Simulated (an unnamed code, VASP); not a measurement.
Two plane-wave programs on H3WCl4

File INCAR:

```
SYSTEM = H3WCl4
PREC = Accurate
ENCUT = 600
EDIFF = 1E-6
ISMEAR = 0
SIGMA = 0.2
LREAL = .False.
LASPH = .True.
NELM = 80
ALGO = Normal
ISIF = 3
LWAVE = .False.
LCHARG = .False.
GGA = PE
IBRION = 2
NSW = 36
EDIFFG = -0.08
```

Contents of KPOINTS:

```
Automatic mesh
0
Gamma
  3 3 3
  0 0 0
```

POSCAR

```
H3WCl4
1.0
    3.4500000000      1.9918584300      3.5900000000
   -3.4500000000      1.9918584300      3.5900000000
    0.0000000000     -3.9837168600      3.5900000000
H W Cl
3 1 4
Direct
    0.8130000000      0.8130000000      0.2150000000
    0.8130000000      0.2150000000      0.8130000000
    0.2150000000      0.8130000000      0.8130000000
    0.0000000000      0.0000000000      0.0000000000
    0.7860000000      0.7860000000      0.7860000000
    0.2530000000      0.7070000000      0.2530000000
    0.7070000000      0.2530000000      0.2530000000
    0.2530000000      0.2530000000      0.7070000000
```

Input for the unnamed code:

```yaml
crystal:
  lattice:
    - [3.45, 1.99185843, 3.59]
    - [-3.45, 1.99185843, 3.59]
    - [0.0, -3.98371686, 3.59]
  atoms:
    - { symbol: H, position: [0.813, 0.813, 0.215] }
    - { symbol: H, position: [0.813, 0.215, 0.813] }
    - { symbol: H, position: [0.215, 0.813, 0.813] }
    - { symbol: W, position: [0.0, 0.0, 0.0] }
    - { symbol: Cl, position: [0.786, 0.786, 0.786] }
    - { symbol: Cl, position: [0.253, 0.707, 0.253] }
    - { symbol: Cl, position: [0.707, 0.253, 0.253] }
    - { symbol: Cl, position: [0.253, 0.253, 0.707] }
basis:
  ecutwfc: 420
kpoints:
  mp_grid: { grid: [3, 3, 3] }
hamiltonian:
  xc: pbe
scf:
  occupations: { method: gaussian, width: 0.2 }
  lower_state_search: "off"
output:
  forces: true
  stress: true
  eigenvalues: true
relax:
  adjacent_minimum: "off"
  f_tol: 0.08
  max_steps: 16
  cell: { stress_tol: 0.8 }
```

Alike in both runs: task relaxation of cell and atoms; functional PBE; k mesh 3 × 3 × 3; occupations gaussian, width 0.2 eV; no spin polarisation.

|  | VASP | unnamed code |
| --- | --- | --- |
| version | VASP 6.6.1 | unnamed code |
| potentials or method | VASP PAW PBE potentials, release 64 (H, W_sv, Cl), cutoff 600 eV | scalar-relativistic, plane waves, PAW |
| valence electrons in the cell | 45 | 45 |

|  | VASP | unnamed code | unnamed code less VASP |
| --- | --- | --- | --- |
| relaxed volume (Å³/atom) | 24.62 | 23.24 | -1.379 |
| relaxed length of the cell vector where the two differ most in proportion (Å) | 5.911 | 5.730 | -0.1810 |

The k mesh is coarse, so the values compare programs but aren't converged. Neither program's run includes spin-orbit coupling. Noted on VASP's run: the volume moved by over 15 %.

Run times:

|  | unnamed code | VASP |
| --- | --- | --- |
| wall time | 27 s | not given |
| run on | 1 thread | 1 core |
| processor | Intel Xeon Platinum 8375C (Ice Lake) | Intel Xeon 6975P-C (Granite Rapids) |
| launch command | `dft run input.yaml --threads 1 --pin off --max-ram 2560MiB --backend cpu --events-out ev --progress --plain --runs-dir out` | `mpirun -np 1 vasp_std > vasp.out` |

Each run was timed once on a host shared with other jobs, which can slow it. The unnamed code's time covers its whole relaxation, of 10 steps. The unnamed code was a development build. These times show the scale of the cost.
